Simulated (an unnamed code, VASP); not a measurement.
One calculation of EuO, two programs

```
Eu O
1.0
     0.00000    2.57195    2.57195
     2.57195    0.00000    2.57195
     2.57195    2.57195    0.00000
Eu O
1 1
Direct
  0.50000 0.50000 0.50000
  0.00000 0.00000 0.00000
```

Alike in both runs: task single point; functional PBE; k mesh 6 × 6 × 6; occupations gaussian, width 0.1 eV; collinear spin; Hubbard terms Eu f U = 6.0 eV.

|  | VASP | unnamed code |
| --- | --- | --- |
| version | VASP 6.6.1 | unnamed code |
| potentials or method | VASP PAW PBE potentials, release 64 (Eu, O) | scalar-relativistic, plane waves, PAW |
| plane-wave cutoff (eV) | 600 | 420 |
| valence electrons in the cell | 23 | 23 |

The unnamed code gave:

- pressure (GPa): 1.8
- net moment per atom (μB): 3.50
- size of the moment on the site where the two differ most (μB): 6.75

Question: Estimate VASP's values.

Answer: Pressure (GPa): 1.2; net moment per atom (μB): 3.50; size of the moment on the site where the two differ most (μB): 6.72.

Site moments also hang on the region over which each program counts them. The programs project onto different local orbitals, so the same U acts differently, and such runs can settle in different states. The unnamed code's warnings: stability check not made.

Neither program's run includes spin-orbit coupling.

Cost of the runs:

|  | VASP | unnamed code |
| --- | --- | --- |
| wall time | not given | 3.5 s |
| run on | 1 core | 4 threads |
| processor | AMD EPYC 7R32 (Zen 2) | Intel Xeon Platinum 8259CL (Skylake/Cascade Lake) |
| launch command | `mpirun -np 1 vasp_std > vasp.out` | `dft run input.yaml --threads 4 --pin off --max-ram 10240MiB --backend cpu --events-out ev --progress --plain --runs-dir out` |

Each time is that of a single run on a host shared with other jobs, which can slow it. A run may also have computed things that aren't shown. The unnamed code was a development build. These times show the scale of the cost.
